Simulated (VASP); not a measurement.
Input of a VASP 6.6.1 run:

Contents of POSCAR:

```
CdS
1.0
    0.0000000000      2.9968611407      2.9968611407
    2.9968611407      0.0000000000      2.9968611407
    2.9968611407      2.9968611407      0.0000000000
Cd S
1 1
Direct
    0.0000000000      0.0000000000      0.0000000000
    0.2500000000      0.2500000000      0.2500000000
```

The input INCAR.step1:

```
SYSTEM = CdS
PREC = Accurate
ENCUT = 700
ISMEAR = 0
SIGMA = 0.01
LREAL = .False.
LASPH = .True.
NELM = 120
NBANDS = 20
GGA = PE
ALGO = Normal
EDIFF = 1E-5
LWAVE = .True.
LCHARG = .False.
GGA_COMPAT = .False.
```

Contents of INCAR.step2:

```
SYSTEM = CdS
PREC = Accurate
ENCUT = 700
EDIFF = 1E-6
ISMEAR = 0
SIGMA = 0.01
LREAL = .False.
LASPH = .True.
NELM = 120
ALGO = Normal
ISIF = 2
LWAVE = .False.
LCHARG = .False.
METAGGA = R2SCAN
LMIXTAU = .True.
NBANDS = 20
ISTART = 1
GGA_COMPAT = .False.
```

KPOINTS

```
Automatic mesh
0
Gamma
  6 6 6
  0 0 0
```

Potentials or basis: VASP PAW PBE potentials, release 64 (Cd_sv_GW, S).

Command:

```bash
$ cat potpaw_PBE.64/Cd_sv_GW/POTCAR potpaw_PBE.64/S/POTCAR > POTCAR
$ cp INCAR.step1 INCAR
$ mpirun -np 1 vasp_std > vasp.out
$ cp INCAR.step2 INCAR
$ mpirun -np 1 vasp_std > vasp.out
```

(1) Estimate the band gap on the k mesh.

(2) What does it give for the pressure?

Answers

(1) 1.41 eV.

(2) -3.2 GPa.

Caveat: the cell stands under tension; the structure was generated, so it needn't be the stable form of CdS; the PAW data sets were made with another functional, which shifts forces and pressure a little.

Timing: the r2SCAN single point behind this (2 atoms in its input) took 2.4 min of wall time on one MPI rank of AMD EPYC 7R13 (Zen 3). The host was shared with other jobs, which can slow a run.
